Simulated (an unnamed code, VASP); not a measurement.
# One calculation of ZnIr2, two programs

The input POSCAR:

```
ZnIr2
1.0
    0.0000000000      3.4554697152      3.4554697152
    3.4554697152      0.0000000000      3.4554697152
    3.4554697152      3.4554697152      0.0000000000
Zn Ir
2 4
Direct
    0.0000000000      0.0000000000      0.0000000000
    0.2500000000      0.2500000000      0.2500000000
    0.6250000000      0.6250000000      0.6250000000
    0.1250000000      0.6250000000      0.6250000000
    0.6250000000      0.6250000000      0.1250000000
    0.6250000000      0.1250000000      0.6250000000
```

INCAR.step1

```
SYSTEM = ZnIr2
  PREC = Accurate
  ENCUT = 600
  ISMEAR = 0
  SIGMA = 0.1
  LREAL = .False.
  LASPH = .True.
  NELM = 100
  GGA = PE
  ALGO = Normal
  EDIFF = 1E-4
  LWAVE = .True.
  LCHARG = .False.
```

The input INCAR.step2:

```
SYSTEM = ZnIr2
  PREC = Accurate
  ENCUT = 600
  EDIFF = 1E-6
  ISMEAR = 0
  SIGMA = 0.1
  LREAL = .False.
  LASPH = .True.
  NELM = 100
  ALGO = Normal
  ISIF = 3
  LWAVE = .False.
  LCHARG = .False.
  METAGGA = R2SCAN
  LMIXTAU = .True.
  IBRION = 2
  NSW = 90
  EDIFFG = -0.04
  ISTART = 1
```

File KPOINTS:

```
Automatic mesh
0
Gamma
  4 4 4
  0 0 0
```

Input for the unnamed code:

```yaml
crystal:
  lattice:
    - [0.0, 3.4554697152, 3.4554697152]
    - [3.4554697152, 0.0, 3.4554697152]
    - [3.4554697152, 3.4554697152, 0.0]
  atoms:
    - { symbol: Zn, position: [0.0, 0.0, 0.0] }
    - { symbol: Zn, position: [0.25, 0.25, 0.25] }
    - { symbol: Ir, position: [0.625, 0.625, 0.625] }
    - { symbol: Ir, position: [0.125, 0.625, 0.625] }
    - { symbol: Ir, position: [0.625, 0.625, 0.125] }
    - { symbol: Ir, position: [0.625, 0.125, 0.625] }
basis:
  ecutwfc: 500
kpoints:
  mp_grid: { grid: [4, 4, 4] }
hamiltonian:
  xc: r2scan
scf:
  occupations: { method: gaussian, width: 0.1 }
  lower_state_search: "off"
output:
  forces: true
  stress: true
  eigenvalues: true
relax:
  adjacent_minimum: "off"
  f_tol: 0.04
  max_steps: 70
  cell: { stress_tol: 0.4 }
```

Alike in both runs: task relaxation of cell and atoms; functional r2SCAN; k mesh 4 × 4 × 4; occupations gaussian, width 0.1 eV; no spin polarisation.

```csv
,VASP,unnamed code
version,VASP 6.6.1,unnamed code
potentials or method,"VASP PAW PBE potentials, release 64 (Zn, Ir), cutoff 600 eV","scalar-relativistic, plane waves, PAW"
valence electrons in the cell,60,92
```

The unnamed code gave:

* gap on the k mesh at the Fermi level, each at its own relaxed structure (eV): none
* relaxed volume (Å³/atom): 15.86
* relaxed length of the cell vector where the two differ most in proportion (Å): 5.125

Problem. What did VASP give for the same quantities?

Solution. gap on the k mesh at the Fermi level, each at its own relaxed structure (eV): none; relaxed volume (Å³/atom): 15.97; relaxed length of the cell vector where the two differ most in proportion (Å): 5.137.

VASP's potentials were made for PBE, not for r2SCAN. A gap of «none» marks a metal or a gap that the smearing closes. VASP's potentials hold 60 valence electrons a cell and the unnamed code's 92, so a difference there can come from the potentials and not from the codes.

The k mesh is coarse, so the values compare programs but aren't converged. Neither program's run includes spin-orbit coupling. Noted on VASP's run: the volume moved by over 15 %.

Time and hardware:

- unnamed code: 23 s of wall time on 1 thread of an Arm Neoverse V2, started by `dft run input.yaml --threads 1 --pin off --max-ram 2560MiB --backend cpu --events-out ev --progress --plain --runs-dir out`.

Each run was timed once on a host shared with other jobs, which can slow it. The unnamed code's time covers its whole relaxation, of 3 steps. The unnamed code was a development build. These times show the scale of the cost.
